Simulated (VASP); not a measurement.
# RaTe (Cmcm) in VASP: further runs

The runs below take RaTe through single point, relaxation of shape and atoms at fixed volume, with PBE.

Program: VASP 6.6.1. These are calculated values, not measurements. Logs are shortened: lines on timing, memory, paths and dates and some standing lists are left out, and cuts for length are marked.

### 1 The cell of the first run

The structure is orthorhombic, space group Cmcm (No. 63). The conventional cell has a = 4.662 Å, b = 13.624 Å, c = 5.591 Å, α = 90.00°, β = 90.00°, γ = 90.00°. Ra (site symmetry m2m) has 7 Te at 3.57 to 4.00 Å and 4 Ra at 4.30 to 4.66 Å within 4.7 Å. Within 4.7 Å of Te (site symmetry m2m) lie 7 Ra at 3.57 to 4.00 Å and 4 Te at 4.27 to 4.66 Å.

### 2 Single point, PBE (44.39 Å³/atom)

INCAR

```
SYSTEM = RaTe
PREC = Accurate
ENCUT = 520
EDIFF = 1E-6
ISMEAR = 0
SIGMA = 0.05
LREAL = .False.
LASPH = .True.
NELM = 100
ALGO = Normal
ISIF = 2
LWAVE = .False.
LCHARG = .True.
GGA = PE
LELF = .True.
LVHAR = .True.
NBANDS = 24
```

KPOINTS

```
regular mesh
0
Gamma
  4 4 4
  0 0 0
```

POSCAR

```
RaTe
1.0
    2.3307640084     -6.8120281394      0.0000000000
    2.3307640084      6.8120281394      0.0000000000
    0.0000000000      0.0000000000      5.5914140058
Ra Te
2 2
Direct
    0.8801596560      0.1198403440      0.2500000000
    0.1198403440      0.8801596560      0.7500000000
    0.6184389352      0.3815610648      0.2500000000
    0.3815610648      0.6184389352      0.7500000000
```

Potentials or basis: VASP PAW PBE potentials, release 64 (Ra_sv, Te).

Launch:

```console
$ cat potpaw_PBE.64/Ra_sv/POTCAR potpaw_PBE.64/Te/POTCAR > POTCAR
$ mpirun -np 1 vasp_std > vasp.out
```

OUTCAR:

```text
SYSTEM = RaTe
   PREC = Accurate
   ENCUT = 520
   EDIFF = 1E-6
   ISMEAR = 0
   LREAL = .False.
   LASPH = .True.
   NELM = 100
   ISIF = 2
   GGA = PE

 ion  position               nearest neighbor table
   1  0.880  0.120  0.250-   3 3.57   4 3.64   4 3.64   4 3.64   4 3.64
   2  0.120  0.880  0.750-   4 3.57   3 3.64   3 3.64   3 3.64   3 3.64
   3  0.618  0.382  0.250-   1 3.57   2 3.64   2 3.64   2 3.64   2 3.64
   4  0.382  0.618  0.750-   2 3.57   1 3.64   1 3.64   1 3.64   1 3.64

  LATTYP: Found a base centered orthorhombic cell.
 ALAT       =     4.6615280168
 B/A-ratio  =     2.9226588856
 C/A-ratio  =     1.1994809397

  Lattice vectors:

 A1 = (   2.3307640084,  -6.8120281394,   0.0000000000)
 A2 = (   2.3307640084,   6.8120281394,   0.0000000000)
 A3 = (   0.0000000000,   0.0000000000,   5.5914140058)

Analysis of symmetry for initial positions (statically):
=====================================================================
 Subroutine PRICEL returns:
 Original cell was already a primitive cell.

 Routine SETGRP: Setting up the symmetry group for a
 base centered orthorhombic supercell.

 Subroutine GETGRP returns: Found  8 space group operations
 (whereof  4 operations were pure point group operations)
 out of a pool of  8 trial point group operations.

The static configuration has the point symmetry C_2h.
 The point group associated with its full space group is D_2h.

Analysis of symmetry for dynamics (positions and initial velocities):
=====================================================================
 Subroutine PRICEL returns:
 Original cell was already a primitive cell.

 Routine SETGRP: Setting up the symmetry group for a
 base centered orthorhombic supercell.

 Subroutine GETGRP returns: Found  8 space group operations
 (whereof  4 operations were pure point group operations)
 out of a pool of  8 trial point group operations.

The dynamic configuration has the point symmetry C_2h.
 The point group associated with its full space group is D_2h.

 Subroutine INISYM returns: Found  8 space group operations
 (whereof  4 operations are pure point group operations),
 and found     1 'primitive' translations

----------------------------------------------------------------------------------------

                                     Primitive cell

  volume of cell :     177.5523

  direct lattice vectors                    reciprocal lattice vectors
     2.330764008 -6.812028139  0.000000000     0.214521933 -0.073399579  0.000000000
     2.330764008  6.812028139  0.000000000     0.214521933  0.073399579  0.000000000
     0.000000000  0.000000000  5.591414006     0.000000000  0.000000000  0.178845637

  length of vectors
     7.199735289  7.199735289  5.591414006     0.226731467  0.226731467  0.178845637

  position of ions in fractional coordinates (direct lattice)
     0.880159656  0.119840344  0.250000000
     0.119840344  0.880159656  0.750000000
     0.618438935  0.381561065  0.250000000
     0.381561065  0.618438935  0.750000000

  ion indices of the primitive-cell ions
   primitive index   ion index
                 1           1
                 2           2
                 3           3
                 4           4

----------------------------------------------------------------------------------------

 KPOINTS: regular mesh

Automatic generation of k-mesh.
 Grid dimensions read from file:
 generate k-points for:    4    4    4

 Generating k-lattice:

  Cartesian coordinates                     Fractional coordinates (reciprocal lattice)
     0.053630483 -0.018349895  0.000000000     0.250000000  0.000000000  0.000000000
     0.053630483  0.018349895  0.000000000     0.000000000  0.250000000  0.000000000
     0.000000000  0.000000000  0.044711409     0.000000000  0.000000000  0.250000000

  Length of vectors
     0.056682867  0.056682867  0.044711409

  Shift w.r.t. Gamma in fractional coordinates (k-lattice)
     0.000000000  0.000000000  0.000000000

 Subroutine IBZKPT returns following result:
 ===========================================

 Found     21 irreducible k-points:

 Following reciprocal coordinates:
            Coordinates               Weight
  0.000000  0.000000  0.000000      1.000000
  0.250000  0.000000  0.000000      4.000000
  0.500000  0.000000  0.000000      2.000000
  0.250000  0.250000  0.000000      2.000000
  0.500000  0.250000  0.000000      4.000000
 -0.250000  0.250000  0.000000      2.000000
[... 13 lines left out ...]
 -0.250000  0.250000  0.500000      2.000000
  0.500000  0.500000  0.500000      1.000000
   k-points           NKPTS =     21   k-points in BZ     NKDIM =     21   number of bands    NBANDS=     24
   number of dos      NEDOS =    301   number of ions     NIONS =      4
   total plane-waves  NPLWV = 122472
   dimension x,y,z NGX =    54 NGY =   54 NGZ =   42
   dimension x,y,z NGXF=   108 NGYF=  108 NGZF=   84
   ions per type =               2   2
   NGX,Y,Z   is equivalent  to a cutoff of  12.47, 12.47, 12.49 a.u.
   NGXF,Y,Z  is equivalent  to a cutoff of  24.94, 24.94, 24.98 a.u.
 SYSTEM =  RaTe
   PREC   = accura    normal or accurate (medium, high low for compatibility)
   ISTART =      0    job   : 0-new  1-cont  2-samecut
   ICHARG =      2    charge: 1-file 2-atom 10-const
   ISPIN  =      1    spin polarized calculation?
   LNONCOLLINEAR =      F non collinear calculations
   LSORBIT =      F    spin-orbit coupling
   LASPH  =      T    aspherical Exc in radial PAW
   ENCUT  =  520.0 eV  38.22 Ry    6.18 a.u.  13.39 13.39 10.40*2*pi/ulx,y,z
   NELM   =    100;   NELMIN=  2; NELMDL= -5     # of ELM steps
   EDIFF  = 0.1E-05   stopping-criterion for ELM
   LREAL  =      F    real-space projection
   EDIFFG = 0.1E-04   stopping-criterion for IOM
   NSW    =      0    number of steps for IOM
   IBRION =     -1    ionic relax: 0-MD 1-quasi-New 2-CG
   NFREE  =      0    steps in history (QN), initial steepest desc. (CG)
   ISIF   =      2    stress and relaxation
   ISYM   =      2    0-nonsym 1-usesym 2-fastsym
   POTIM  = 0.5000    time-step for ionic-motion
   TEBEG  =    0.0;   TEEND  =   0.0 temperature during run
   PSTRESS=    0.0 pullay stress
   NELECT =      32.0000    total number of electrons
   NUPDOWN=      -1.0000    fix difference up-down
   EMIN   =  10.00;   EMAX   =-10.00  energy-range for DOS
[... 5 lines left out ...]
     AMIX     =   0.40;   BMIX     =  1.00
     AMIX_MAG =   1.60;   BMIX_MAG =  1.00
  volume/ion in A,a.u.               =      44.39       299.55
  Fermi-wavevector in a.u.,A,eV,Ry     =   0.924732  1.747491 11.634748  0.855130
  Thomas-Fermi vector in A             =   2.050510
   LORBIT       =      0    0 simple, 1 ext, 2 COOP (PROOUT), +10 PAW based schemes
   GGA     = PE    functional components
   LHFCALC =     F    Hartree Fock is set to
   AEXX    =    0.0000 exact exchange contribution
   IVDW    =     0    specifies the selected vdW correction
   LEPSILON=     F    determine dielectric tensor
   LRPA    =     F    only Hartree local field effects (RPA)
 non-spin polarized calculation
 Gauss-broadening in eV      SIGMA  =   0.05
  energy-cutoff  :      520.00
  volume of cell :      177.55
 maximum number of plane-waves:      4810
 NGX is ok and might be reduce to    54
   NGX = 27   NGY = 27   NGZ = 21

 number of electron      32.0000002 magnetization

 Free energy of the ion-electron system (eV)
  ---------------------------------------------------
  ext. energy  EPLUGINS =         0.00000000
  ---------------------------------------------------
  free energy    TOTEN  =       -15.29991769 eV

  energy without entropy =      -15.29991769  energy(sigma->0) =      -15.29991769

 E-fermi :   3.6607     XC(G=0):  -8.4796

 val. band max:        3.3716559799   @ k =   0.5000   0.5000   0.0000
 cond. band min:       5.0473005946   @ k =   0.5000   0.5000   0.0000
 fundamental gap:      1.6756446147
 Fermi energy:         3.6607421122

 k-point     1 :       0.0000    0.0000    0.0000
  band No.  band energies     occupation
      1     -25.9356      2.00000
      2     -25.9089      2.00000
      3      -7.9776      2.00000
      4      -7.8495      2.00000
      5      -7.5866      2.00000
      6      -7.5700      2.00000
[... 16 lines left out ...]
     23       7.8028      0.00000
     24       8.0495      0.00000

 k-point     2 :       0.2500    0.0000    0.0000
  band No.  band energies     occupation
      1     -25.9305      2.00000
      2     -25.9064      2.00000
      3      -7.9874      2.00000
      4      -7.9336      2.00000
      5      -7.7972      2.00000
      6      -7.7406      2.00000
[... 16 lines left out ...]
     23       8.4625      0.00000
     24       8.6304      0.00000

 k-point     3 :       0.5000    0.0000    0.0000
  band No.  band energies     occupation
      1     -25.9253      2.00000
      2     -25.9040      2.00000
      3      -8.2224      2.00000
      4      -8.0294      2.00000
      5      -7.7953      2.00000
      6      -7.7409      2.00000
[... 16 lines left out ...]
     23       8.9715      0.00000
     24       9.3910      0.00000

 k-point     4 :       0.2500    0.2500    0.0000
  band No.  band energies     occupation
      1     -25.9253      2.00000
      2     -25.9040      2.00000
      3      -8.2405      2.00000
      4      -7.9731      2.00000
      5      -7.8385      2.00000
      6      -7.7409      2.00000
[... 16 lines left out ...]
     23       8.9076      0.00000
     24       9.3245      0.00000

 k-point     5 :       0.5000    0.2500    0.0000
  band No.  band energies     occupation
      1     -25.9280      2.00000
      2     -25.9089      2.00000
      3      -8.0768      2.00000
      4      -7.9041      2.00000
      5      -7.7634      2.00000
      6      -7.7347      2.00000
[... 370 lines left out ...]
 k-point    19 :       0.5000    0.2500    0.5000
  band No.  band energies     occupation
      1     -25.9177      2.00000
      2     -25.9177      2.00000
      3      -8.1366      2.00000
      4      -8.1366      2.00000
      5      -7.7261      2.00000
      6      -7.7261      2.00000
[... 16 lines left out ...]
     23       8.4230      0.00000
     24       8.4230      0.00000

 k-point    20 :      -0.2500    0.2500    0.5000
  band No.  band energies     occupation
      1     -25.9215      2.00000
      2     -25.9215      2.00000
      3      -8.2118      2.00000
      4      -8.2118      2.00000
      5      -7.6136      2.00000
      6      -7.6136      2.00000
[... 16 lines left out ...]
     23       8.2304      0.00000
     24       8.2304      0.00000

 k-point    21 :       0.5000    0.5000    0.5000
  band No.  band energies     occupation
      1     -25.9215      2.00000
      2     -25.9215      2.00000
      3      -8.3047      2.00000
      4      -8.3047      2.00000
      5      -7.5544      2.00000
      6      -7.5544      2.00000
[... 16 lines left out ...]
     23       8.2177      0.00000
     24       8.2177      0.00000

------------------------ aborting loop because EDIFF is reached ----------------------------------------

  FORCE on cell =-STRESS in cart. coord.  units (eV):
  Direction    XX          YY          ZZ          XY          YZ          ZX
  --------------------------------------------------------------------------------------
  -------------------------------------------------------------------------------------
  Total        0.0811274      0.0022501      0.0721452      0.0000000     -0.0000000      0.0000000
  in kB        0.7320685      0.0203044      0.6510159      0.0000000     -0.0000000      0.0000000
  external PRESSURE =       0.4677963 kB  Pullay stress =       0.0000000 kB

 VOLUME and BASIS-vectors are now :
 -----------------------------------------------------------------------------
  energy-cutoff  :      520.00
  volume of cell :      177.55
      direct lattice vectors                 reciprocal lattice vectors
     2.330764008 -6.812028139  0.000000000     0.214521933 -0.073399579  0.000000000
     2.330764008  6.812028139  0.000000000     0.214521933  0.073399579  0.000000000
     0.000000000  0.000000000  5.591414006     0.000000000  0.000000000  0.178845637

 POSITION                                       TOTAL-FORCE (eV/Angst)
 -----------------------------------------------------------------------------------
      2.33076     -5.17932      1.39785         0.000000     -0.001312      0.000000
      2.33076      5.17932      4.19356         0.000000      0.001312     -0.000000
      2.33076     -1.61362      1.39785         0.000000     -0.001494     -0.000000
      2.33076      1.61362      4.19356         0.000000      0.001494     -0.000000
 -----------------------------------------------------------------------------------
    total drift:                                0.000000     -0.000000      0.000000

  FREE ENERGIE OF THE ION-ELECTRON SYSTEM (eV)
  ---------------------------------------------------
  free  energy   TOTEN  =       -15.2999176946 eV

  energy  without entropy=      -15.2999176946  energy(sigma->0) =      -15.29991769
```

It took 62 s on 1 thread of Intel Xeon 6975P-C (Granite Rapids), shared host; peak memory 0.39 GiB.

What came out:

```
Free energy            : -15.2999 eV
Pressure               : 0.0 GPa
Band gap on the k mesh : 1.68 eV
```

Caveat: spin-orbit coupling is left out, which moves the levels of the heavy elements. A k mesh can miss the band edges.

### 3 Relaxation of shape and atoms at fixed volume, PBE (44.39 Å³/atom)

INCAR

```
SYSTEM = RaTe
PREC = Accurate
ENCUT = 600
EDIFF = 1E-6
ISMEAR = 0
SIGMA = 0.05
LREAL = .False.
LASPH = .True.
NELM = 100
ALGO = Normal
ISIF = 4
LWAVE = .False.
LCHARG = .False.
GGA = PE
IBRION = 2
NSW = 60
EDIFFG = -0.01
```

KPOINTS

```
Automatic mesh
0
Gamma
  4 4 4
  0 0 0
```

POSCAR

```
RaTe
1.0
    2.3505751491     -6.8678064347      0.0000000000
    2.3505751491      6.8678064347      0.0000000000
    0.0000000000      0.0000000000      5.4992593222
Ra Te
2 2
Direct
    0.8788795247      0.1211204753      0.2500000000
    0.1211204753      0.8788795247      0.7500000000
    0.6207244030      0.3792755970      0.2500000000
    0.3792755970      0.6207244030      0.7500000000
```

Potentials or basis: VASP PAW PBE potentials, release 64 (Ra_sv, Te).

Launch:

```console
$ cat potpaw_PBE.64/Ra_sv/POTCAR potpaw_PBE.64/Te/POTCAR > POTCAR
$ mpirun -np 1 vasp_std > vasp.out
```

It took 4.8 min on 1 thread of Intel Xeon 6975P-C (Granite Rapids), shared host; peak memory 0.51 GiB.

The run converged. Its results:

```yaml
Free_energy: -15.2988 eV
Energy_gained_by_relaxing: 1.5 meV/atom
Ionic_steps: 9
Pressure_after_relaxing: 0.0 GPa
Band_gap_on_the_k_mesh: 1.68 eV
```

Forces in eV/Å, atoms in the order of the input:
```
Ra   0.000  0.003  0.000
Ra   0.000 -0.003  0.000
Te   0.000  0.001  0.000
Te   0.000 -0.001  0.000
```

The path:
```
step  energy change (eV)  largest force (eV/Å)  pressure (GPa)  volume (Å³)
   1              0.0000                0.0548            0.25       177.55
   2             -0.0018                0.0557            0.27       177.55
   3             -0.0042                0.0591            0.16       177.55
   4             -0.0042                0.0596            0.11       177.55
   5             -0.0053                0.0409            0.09       177.55
   6             -0.0059                0.0232            0.08       177.55
   7             -0.0059                0.0152            0.01       177.55
   8             -0.0061                0.0065            0.01       177.55
   9             -0.0062                0.0029            0.03       177.55
```

Final structure:
```yaml
crystal:
  lattice:
    - [2.33044, -6.80518, 0.00000]
    - [2.33044, 6.80518, 0.00000]
    - [0.00000, 0.00000, 5.59781]
  atoms:
    - { symbol: Ra, position: [0.88035, 0.11965, 0.25000] }
    - { symbol: Ra, position: [0.11965, 0.88035, 0.75000] }
    - { symbol: Te, position: [0.61845, 0.38155, 0.25000] }
    - { symbol: Te, position: [0.38155, 0.61845, 0.75000] }
```

Levels at points of the mesh, in eV from the valence-band top:
```tsv
k point	band 14	band 15	band 16	band 17	band 18	band 19
(0.00, 0.00, 0.00)	-0.20	-0.13	-0.10	1.75	2.01	2.11
(0.50, 0.00, 0.00)	-1.60	-1.08	-0.20	3.32	3.33	3.79
(0.50, 0.50, 0.00)	-0.40	-0.22	0.00	1.68	2.44	3.23
(0.00, 0.00, 0.50)	-0.81	-0.73	-0.73	3.28	3.28	3.51
(0.50, 0.00, 0.50)	-1.06	-0.41	-0.41	2.45	2.45	3.45
(0.50, 0.50, 0.50)	-0.69	-0.63	-0.63	3.35	3.35	4.23
```

Caveat: spin-orbit coupling is left out, which moves the levels of the heavy elements. A k mesh can miss the band edges.
